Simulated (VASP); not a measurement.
Input of a VASP 6.6.1 run:

INCAR

```
ALGO = Normal ; EDIFF = 1E-6
ENCUT = 500 ; GGA = CA
GGA_COMPAT = False ; ISIF = 2
ISMEAR = 0 ; LASPH = True
LCHARG = False ; LREAL = False
LWAVE = False ; NBANDS = 21
NELM = 120 ; PREC = Accurate
SIGMA = 0.01
```

Contents of KPOINTS:

```
k-points
0
Gamma
  4 4 4
```

Contents of POSCAR:

```
Si3Sn
1.0
    4.0376389110      0.0000000000      0.0000000000
    0.0000000000      4.0376389110      0.0000000000
    0.0000000000      0.0000000000      5.7486205295
Si Sn
3 1
Direct
    0.5000000000      0.0000000000      0.7746010627
    0.5000000000      0.5000000000      0.0000000000
    0.0000000000      0.5000000000      0.2253989373
    0.0000000000      0.0000000000      0.5000000000
```

Potentials or basis: VASP PAW LDA potentials, release 64 (Si, Sn_d).

Command:

```console
$ cat potpaw_LDA.64/Si/POTCAR potpaw_LDA.64/Sn_d/POTCAR > POTCAR
$ mpirun -np 1 vasp_std > vasp.out
```

Problem. Predict the pressure.

Solution. -2.1 GPa.

Problem. Predict the band gap on the k mesh.

Solution. 0.13 eV (least direct gap 0.41 eV).

Stress tensor (GPa, compression positive):
```
-1.66  0.00  0.00
 0.00 -1.66  0.00
 0.00  0.00 -2.92
```

Caveat: spin-orbit coupling is left out, which moves the levels of the heavy elements. A k mesh can miss the band edges.

Time and hardware: the LDA single point behind this (4 atoms in its input) took 22 s of wall time on one MPI rank of Intel Xeon 8481C. The host was shared with other jobs.
